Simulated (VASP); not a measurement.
A run of VASP 6.6.1 is set up as follows.

INCAR

```
  ALGO = Normal
  EDIFF = 1E-6
  ENCUT = 600
  GGA = PE
  GGA_COMPAT = F
  ISIF = 2
  ISMEAR = 0
  LASPH = T
  LCHARG = F
  LMAXMIX = 6
  LREAL = F
  LWAVE = F
  NBANDS = 15
  NELM = 200
  PREC = Accurate
  SIGMA = 0.1
```

The input KPOINTS:

```
k-points
0
Gamma
  6 6 4
```

The input POSCAR:

```
TmF
1.0
    3.1956979600      0.0000000000      0.0000000000
   -1.5978489800      2.7675556200      0.0000000000
    0.0000000000      0.0000000000      5.1009276400
Tm F
1 1
Direct
    0.6666666700      0.3333333300      0.0000000000
    0.0000000000      0.0000000000      0.5000000000
```

Potentials or basis: VASP PAW PBE potentials, release 64 (Tm_3, F), 4f in core.

The run is started by

```bash
$ cat potpaw_PBE.64/Tm_3/POTCAR potpaw_PBE.64/F/POTCAR > POTCAR
$ mpirun -np 1 vasp_std > vasp.out
```

(1) Predict the pressure.

(2) Estimate the band gap on the k mesh.

Results:

(1) -5.6 GPa.

(2) zero (bands 8 and 9 overlap by 0.47 eV).

Caveat: the k points lie up to 0.38 Å⁻¹ apart; spin-orbit coupling is left out, which moves the levels of the heavy elements; the 4f electrons are frozen in the core, so they carry no moment and show no levels; the run has no spin polarisation.

Timing: the PBE single point behind this (2 atoms in its input) took 11 s of wall time on one MPI rank of Intel Xeon 6975P-C (Granite Rapids). The host was shared with other jobs, which can slow a run.
